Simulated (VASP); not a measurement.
A run of VASP 6.6.1 is set up as follows.

Contents of INCAR:

```
PREC = Accurate ; ENCUT = 470
EDIFF = 1E-8 ; ISMEAR = -1
SIGMA = 0.08 ; LREAL = F
LASPH = T ; NELM = 120
ALGO = Normal ; ISIF = 2
LWAVE = F ; LCHARG = F
GGA = CA ; LEFG = T
NBANDS = 44 ; GGA_COMPAT = F
```

KPOINTS

```
Automatic mesh
0
Gamma
  9 9 9
```

File POSCAR:

```
AgPt3
1.0
    3.9000000000      0.0000000000      0.0000000000
    0.0000000000      3.9000000000      0.0000000000
    0.0000000000      0.0000000000      3.8610000000
Ag Pt
1 3
Direct
    0.0000000000      0.0000000000      0.0000000000
    0.0000000000      0.5000000000      0.5000000000
    0.5000000000      0.0000000000      0.5000000000
    0.5000000000      0.5000000000      0.0000000000
```

Potentials or basis: VASP PAW LDA potentials, release 64 (Ag_sv_GW, Pt_sv_GW).

Command:

```console
$ cat potpaw_LDA.64/Ag_sv_GW/POTCAR potpaw_LDA.64/Pt_sv_GW/POTCAR > POTCAR
$ mpirun -np 1 vasp_std > vasp.out
```

Question: Predict the pressure.

Answer: 1.8 GPa.

Question: Estimate the band gap on the k mesh.

Answer: Zero (an odd number of electrons rules out a gap without spin polarisation).

Stress tensor (GPa, compression positive):
```
1.37 0.00 0.00
0.00 1.37 0.00
0.00 0.00 2.52
```

Caveat: the cell differs from its parent crystal (zz strain of -1 %); without QUAD_EFG the Cq values of the log hold for a quadrupole moment of 1 mb, not for the nuclei; spin-orbit coupling is left out, which moves the levels of the heavy elements.

The VASP run behind this (4 atoms in its input) took 3.2 min of wall time on one MPI rank of Intel Xeon Platinum 8259CL (Skylake/Cascade Lake). The host was shared, so the time is rough.
